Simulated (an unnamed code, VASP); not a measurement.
**V in VASP and in the unnamed code**

```
CELL_PARAMETERS angstrom
-1.48237 1.48237 1.48237
1.48237 -1.48237 1.48237
1.48237 1.48237 -1.48237
ATOMIC_POSITIONS crystal
V 0.00000 0.00000 0.00000
```

Alike in both runs: task single point; functional LDA; k mesh 25 × 25 × 25; occupations fermi-dirac, width 0.05 eV; collinear spin.

```csv
,VASP,unnamed code
version,VASP 6.6.1,unnamed code
potentials or method,"VASP PAW LDA potentials, release 64 (V_sv), cutoff 520 eV","plane waves (420 eV) with PAW, scalar-relativistic"
valence electrons in the cell,13,13
```

|  | VASP | unnamed code | unnamed code less VASP |
| --- | --- | --- | --- |
| pressure (GPa) | -7.2 | -7.7 | -0.45 |
| net moment per atom (μB) | 0.00 | 0.00 | -0.001 |

LDA's correlation is that of Perdew and Zunger in VASP and of Perdew and Wang (1992) in the unnamed code. The unnamed code's warnings: seeded moment not kept.
